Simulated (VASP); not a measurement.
# Na in VASP: single point with PBE

Aim: the single point of Na with PBE.

Everything below comes from runs of VASP 6.6.1. Logs are shortened: lines on timing, memory, paths and dates and some standing lists are left out, and cuts for length are marked.

## Step 1: The cell of the first run

The cell holds a sublattice, 1 atom: a = 8.582 Å, b = 8.582 Å, c = 8.582 Å, α = 60.00°, β = 60.00°, γ = 60.00°.

## Step 2: Single point, PBE

Input file INCAR:

```
PREC = Accurate
ENCUT = 400
EDIFF = 1E-6
ISMEAR = 0
SIGMA = 0.1
LREAL = False
LASPH = True
NELM = 120
ALGO = Normal
ISIF = 2
LWAVE = False
LCHARG = False
GGA = PE
NBANDS = 10
GGA_COMPAT = False
```

Input file KPOINTS:

```
Automatic mesh
0
Gamma
  4 4 4
```

Input file POSCAR:

```
Na
1.0
    0.0000000000      6.0684560000      6.0684560000
    6.0684560000      0.0000000000      6.0684560000
    6.0684560000      6.0684560000      0.0000000000
Na
1
Direct
    0.5000000000      0.5000000000      0.5000000000
```

Potentials or basis: VASP PAW PBE potentials, release 64 (Na_pv).

On the command line:

```console
$ cat potpaw_PBE.64/Na_pv/POTCAR > POTCAR
$ mpirun -np 1 vasp_std > vasp.out
```

OUTCAR:

```text
PREC = Accurate
   ENCUT = 400
   EDIFF = 1E-6
   ISMEAR = 0
   LREAL = False
   LASPH = True
   NELM = 120
   ISIF = 2
   GGA = PE

 ion  position               nearest neighbor table
   1  0.500  0.500  0.500-

  LATTYP: Found a face centered cubic cell.
 ALAT       =    12.1369120000

  Lattice vectors:

 A1 = (   0.0000000000,   6.0684560000,   6.0684560000)
 A2 = (   6.0684560000,   0.0000000000,   6.0684560000)
 A3 = (   6.0684560000,   6.0684560000,   0.0000000000)

Analysis of symmetry for initial positions (statically):
=====================================================================
 Subroutine PRICEL returns:
 Original cell was already a primitive cell.

 Routine SETGRP: Setting up the symmetry group for a
 face centered cubic supercell.

 Subroutine GETGRP returns: Found 48 space group operations
 (whereof 48 operations were pure point group operations)
 out of a pool of 48 trial point group operations.

The static configuration has the point symmetry O_h .

Analysis of symmetry for dynamics (positions and initial velocities):
=====================================================================
 Subroutine PRICEL returns:
 Original cell was already a primitive cell.

 Routine SETGRP: Setting up the symmetry group for a
 face centered cubic supercell.

 Subroutine GETGRP returns: Found 48 space group operations
 (whereof 48 operations were pure point group operations)
 out of a pool of 48 trial point group operations.

The dynamic configuration has the point symmetry O_h .

 Subroutine INISYM returns: Found 48 space group operations
 (whereof 48 operations are pure point group operations),
 and found     1 'primitive' translations

----------------------------------------------------------------------------------------

                                     Primitive cell

  volume of cell :     446.9558

  direct lattice vectors                    reciprocal lattice vectors
     0.000000000  6.068456000  6.068456000    -0.082393281  0.082393281  0.082393281
     6.068456000  0.000000000  6.068456000     0.082393281 -0.082393281  0.082393281
     6.068456000  6.068456000  0.000000000     0.082393281  0.082393281 -0.082393281

  length of vectors
     8.582092778  8.582092778  8.582092778     0.142709349  0.142709349  0.142709349

  position of ions in fractional coordinates (direct lattice)
     0.500000000  0.500000000  0.500000000

  ion indices of the primitive-cell ions
   primitive index   ion index
                 1           1

----------------------------------------------------------------------------------------

 KPOINTS: Automatic mesh

Automatic generation of k-mesh.
 Grid dimensions read from file:
 generate k-points for:    4    4    4

 Generating k-lattice:

  Cartesian coordinates                     Fractional coordinates (reciprocal lattice)
    -0.020598320  0.020598320  0.020598320     0.250000000  0.000000000  0.000000000
     0.020598320 -0.020598320  0.020598320     0.000000000  0.250000000  0.000000000
     0.020598320  0.020598320 -0.020598320     0.000000000  0.000000000  0.250000000

  Length of vectors
     0.035677337  0.035677337  0.035677337

  Shift w.r.t. Gamma in fractional coordinates (k-lattice)
     0.000000000  0.000000000  0.000000000

 Subroutine IBZKPT returns following result:
 ===========================================

 Found      8 irreducible k-points:

 Following reciprocal coordinates:
            Coordinates               Weight
  0.000000  0.000000  0.000000      1.000000
  0.250000  0.000000  0.000000      8.000000
  0.500000  0.000000  0.000000      4.000000
  0.250000  0.250000  0.000000      6.000000
  0.500000  0.250000  0.000000     24.000000
 -0.250000  0.250000  0.000000     12.000000
  0.500000  0.500000  0.000000      3.000000
 -0.250000  0.500000  0.250000      6.000000
   k-points           NKPTS =      8   k-points in BZ     NKDIM =      8   number of bands    NBANDS=     10
   number of dos      NEDOS =    301   number of ions     NIONS =      1
   total plane-waves  NPLWV = 175616
   dimension x,y,z NGX =    56 NGY =   56 NGZ =   56
   dimension x,y,z NGXF=   112 NGYF=  112 NGZF=  112
   ions per type =               1
   NGX,Y,Z   is equivalent  to a cutoff of  10.85, 10.85, 10.85 a.u.
   NGXF,Y,Z  is equivalent  to a cutoff of  21.70, 21.70, 21.70 a.u.
 SYSTEM =  unknown system
   PREC   = accura    normal or accurate (medium, high low for compatibility)
   ISTART =      0    job   : 0-new  1-cont  2-samecut
   ICHARG =      2    charge: 1-file 2-atom 10-const
   ISPIN  =      1    spin polarized calculation?
   LNONCOLLINEAR =      F non collinear calculations
   LSORBIT =      F    spin-orbit coupling
   LASPH  =      T    aspherical Exc in radial PAW
   ENCUT  =  400.0 eV  29.40 Ry    5.42 a.u.  14.00 14.00 14.00*2*pi/ulx,y,z
   NELM   =    120;   NELMIN=  2; NELMDL= -5     # of ELM steps
   EDIFF  = 0.1E-05   stopping-criterion for ELM
   LREAL  =      F    real-space projection
   EDIFFG = 0.1E-04   stopping-criterion for IOM
   NSW    =      0    number of steps for IOM
   IBRION =     -1    ionic relax: 0-MD 1-quasi-New 2-CG
   NFREE  =      0    steps in history (QN), initial steepest desc. (CG)
   ISIF   =      2    stress and relaxation
   ISYM   =      2    0-nonsym 1-usesym 2-fastsym
   POTIM  = 0.5000    time-step for ionic-motion
   TEBEG  =    0.0;   TEEND  =   0.0 temperature during run
   PSTRESS=    0.0 pullay stress
   NELECT =       7.0000    total number of electrons
   NUPDOWN=      -1.0000    fix difference up-down
   EMIN   =  10.00;   EMAX   =-10.00  energy-range for DOS
   EFERMI =   0.00;   METHOD = LEGACY
   ISMEAR =     0;   SIGMA  =   0.10  broadening in eV -4-tet -1-fermi 0-gaus
   EFERMI_NEDOS =   21; number of points for ismear=-14 and -15
   IALGO  =     38    algorithm
   IMIX   =      4    mixing-type and parameters
     AMIX     =   0.40;   BMIX     =  1.00
     AMIX_MAG =   1.60;   BMIX_MAG =  1.00
  volume/ion in A,a.u.               =     446.96      3016.21
  Fermi-wavevector in a.u.,A,eV,Ry     =   0.409593  0.774019  2.282602  0.167767
  Thomas-Fermi vector in A             =   1.364678
   LORBIT       =      0    0 simple, 1 ext, 2 COOP (PROOUT), +10 PAW based schemes
   GGA     = PE    functional components
   LHFCALC =     F    Hartree Fock is set to
   AEXX    =    0.0000 exact exchange contribution
   IVDW    =     0    specifies the selected vdW correction
   LEPSILON=     F    determine dielectric tensor
   LRPA    =     F    only Hartree local field effects (RPA)
 non-spin polarized calculation
 Gauss-broadening in eV      SIGMA  =   0.10
  energy-cutoff  :      400.00
  volume of cell :      446.96
 maximum number of plane-waves:      8144
   NGX = 27   NGY = 27   NGZ = 27

 number of electron       6.9999989 magnetization

 Free energy of the ion-electron system (eV)
  ---------------------------------------------------
  ext. energy  EPLUGINS =         0.00000000
  ---------------------------------------------------
  free energy    TOTEN  =        -0.09261464 eV

  energy without entropy =       -0.05034591  energy(sigma->0) =       -0.07148028

 E-fermi :  -2.3847     XC(G=0):  -2.0202

 val. band max:       -2.3858753370   @ k =   0.5000   0.0000   0.0000
 cond. band min:      -2.3540314406   @ k =   0.5000   0.2500   0.0000
 fundamental gap:      0.0318438964
 Fermi energy:        -2.3847068927

 k-point     1 :       0.0000    0.0000    0.0000
  band No.  band energies     occupation
      1     -28.3743      2.00000
      2     -28.3743      2.00000
      3     -28.3743      2.00000
      4      -2.5959      1.99718
      5       0.2124      0.00000
      6       0.2124      0.00000
      7       0.2124      0.00000
      8       0.4242      0.00000
      9       1.4881      0.00000
     10       1.4881      0.00000

 k-point     2 :       0.2500    0.0000    0.0000
  band No.  band energies     occupation
      1     -28.3744      2.00000
      2     -28.3743      2.00000
      3     -28.3743      2.00000
      4      -2.5031      1.90603
      5      -0.4979      0.00000
      6       0.1389      0.00000
      7       0.1389      0.00000
      8       0.7629      0.00000
      9       1.5378      0.00000
     10       1.5379      0.00000

 k-point     3 :       0.5000    0.0000    0.0000
  band No.  band energies     occupation
      1     -28.3744      2.00000
      2     -28.3743      2.00000
      3     -28.3743      2.00000
      4      -2.3859      1.01318
      5      -0.8877      0.00000
      6       0.0821      0.00000
      7       0.0821      0.00000
      8       0.6656      0.00000
      9       1.3680      0.00000
     10       1.3680      0.00000

 k-point     4 :       0.2500    0.2500    0.0000
  band No.  band energies     occupation
      1     -28.3744      2.00000
      2     -28.3744      2.00000
      3     -28.3744      2.00000
      4      -2.4724      1.78488
      5      -0.4566      0.00000
      6      -0.0307      0.00000
      7      -0.0307      0.00000
      8       0.9097      0.00000
      9       0.9541      0.00000
     10       1.6221      0.00000

 k-point     5 :       0.5000    0.2500    0.0000
  band No.  band energies     occupation
      1     -28.3744      2.00000
      2     -28.3744      2.00000
      3     -28.3743      2.00000
      4      -2.3540      0.66442
      5      -0.7388      0.00000
      6      -0.3427      0.00000
      7      -0.0800      0.00000
      8       0.7656      0.00000
      9       1.3023      0.00000
     10       1.6608      0.00000

 k-point     6 :      -0.2500    0.2500    0.0000
  band No.  band energies     occupation
      1     -28.3744      2.00000
      2     -28.3744      2.00000
      3     -28.3744      2.00000
      4      -2.3936      1.10050
      5      -0.6693      0.00000
      6      -0.3713      0.00000
      7       0.0670      0.00000
      8       0.9970      0.00000
      9       1.4445      0.00000
     10       1.5124      0.00000

 k-point     7 :       0.5000    0.5000    0.0000
  band No.  band energies     occupation
      1     -28.3744      2.00000
      2     -28.3744      2.00000
      3     -28.3744      2.00000
      4      -2.3164      0.33381
      5      -0.7828      0.00000
      6      -0.1972      0.00000
      7      -0.1972      0.00000
      8       0.4670      0.00000
      9       0.7116      0.00000
     10       2.5720      0.00000

 k-point     8 :      -0.2500    0.5000    0.2500
  band No.  band energies     occupation
      1     -28.3744      2.00000
      2     -28.3744      2.00000
      3     -28.3744      2.00000
      4      -2.3124      0.30650
      5      -0.5723      0.00000
      6      -0.5723      0.00000
      7      -0.3563      0.00000
      8       1.0781      0.00000
      9       1.5093      0.00000
     10       1.5093      0.00000

------------------------ aborting loop because EDIFF is reached ----------------------------------------

  FORCE on cell =-STRESS in cart. coord.  units (eV):
  Direction    XX          YY          ZZ          XY          YZ          ZX
  --------------------------------------------------------------------------------------
  -------------------------------------------------------------------------------------
  Total       -0.1482751     -0.1482751     -0.1482751     -0.0000000     -0.0000000      0.0000000
  in kB       -0.5315134     -0.5315134     -0.5315134     -0.0000000     -0.0000000      0.0000000
  external PRESSURE =      -0.5315134 kB  Pullay stress =       0.0000000 kB

 VOLUME and BASIS-vectors are now :
 -----------------------------------------------------------------------------
  energy-cutoff  :      400.00
  volume of cell :      446.96
      direct lattice vectors                 reciprocal lattice vectors
     0.000000000  6.068456000  6.068456000    -0.082393281  0.082393281  0.082393281
     6.068456000  0.000000000  6.068456000     0.082393281 -0.082393281  0.082393281
     6.068456000  6.068456000  0.000000000     0.082393281  0.082393281 -0.082393281

 POSITION                                       TOTAL-FORCE (eV/Angst)
 -----------------------------------------------------------------------------------
      6.06846      6.06846      6.06846        -0.000000      0.000000     -0.000000
 -----------------------------------------------------------------------------------
    total drift:                                0.000000      0.000000      0.000000

  FREE ENERGIE OF THE ION-ELECTRON SYSTEM (eV)
  ---------------------------------------------------
  free  energy   TOTEN  =        -0.0926146420 eV

  energy  without entropy=       -0.0503459101  energy(sigma->0) =       -0.07148028
```

Run time: 26 s. Hardware: 1 thread of Intel Xeon Platinum 8488C (Sapphire Rapids), shared host; peak memory 0.4 GiB.

Results:

```yaml
Free_energy: -0.0926 eV
Pressure: -0.1 GPa
```

Levels at points of the mesh, in eV from the Fermi level:
| k point | band 2 | band 3 | band 4 | band 5 | band 6 | band 7 |
| --- | --- | --- | --- | --- | --- | --- |
| (0.00, 0.00, 0.00) | -25.99 | -25.99 | -0.21 | 2.60 | 2.60 | 2.60 |
| (0.50, 0.00, 0.00) | -25.99 | -25.99 | 0.00 | 1.50 | 2.47 | 2.47 |
| (0.50, 0.50, 0.00) | -25.99 | -25.99 | 0.07 | 1.60 | 2.19 | 2.19 |
